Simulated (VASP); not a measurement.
**W: single point with PBEsol**

W:

```
W
1.0
     1.44500    0.83427    5.46667
    -1.44500    0.83427    5.46667
     0.00000   -1.66854    5.46667
W
1
Direct
  0.00000 0.00000 0.00000
```

- Program: VASP 6.6.1
- Task: single point
- Functional: PBEsol
- Potentials or basis: VASP PAW PBE potentials, release 64 (W_sv)
- Cutoff: 500 eV
- k mesh: 7 × 7 × 7
- Occupations: methfessel-paxton, width 0.1 eV
- Spin: no spin polarisation

| Item | Value |
| --- | --- |
| Pressure | -19.5 GPa |
| Band gap on the k mesh | zero (bands 7 and 8 overlap by 1.44 eV) |

Stress tensor (GPa, compression positive):
```
-28.37   0.00   0.00
  0.00 -28.37   0.00
  0.00   0.00  -1.71
```

Levels at points of the mesh, in eV from the Fermi level:
```
           k point  band 4  band 5  band 6  band 7  band 8  band 9  band 10  band 11
(0.00, 0.00, 0.00)  -37.74   -6.04   -1.54    0.12    0.12    1.71     2.70     2.70
```

It took 65 s on 1 thread of Intel Xeon 8259CL, with other jobs on the host, peak memory 0.25 GiB.

Caveat: the k points lie up to 0.36 Å⁻¹ apart, too coarse for converged energies and pressures of a metal; the PAW data sets were made with another functional, which shifts forces and pressure a little; spin-orbit coupling is left out, which moves the levels of the heavy elements.
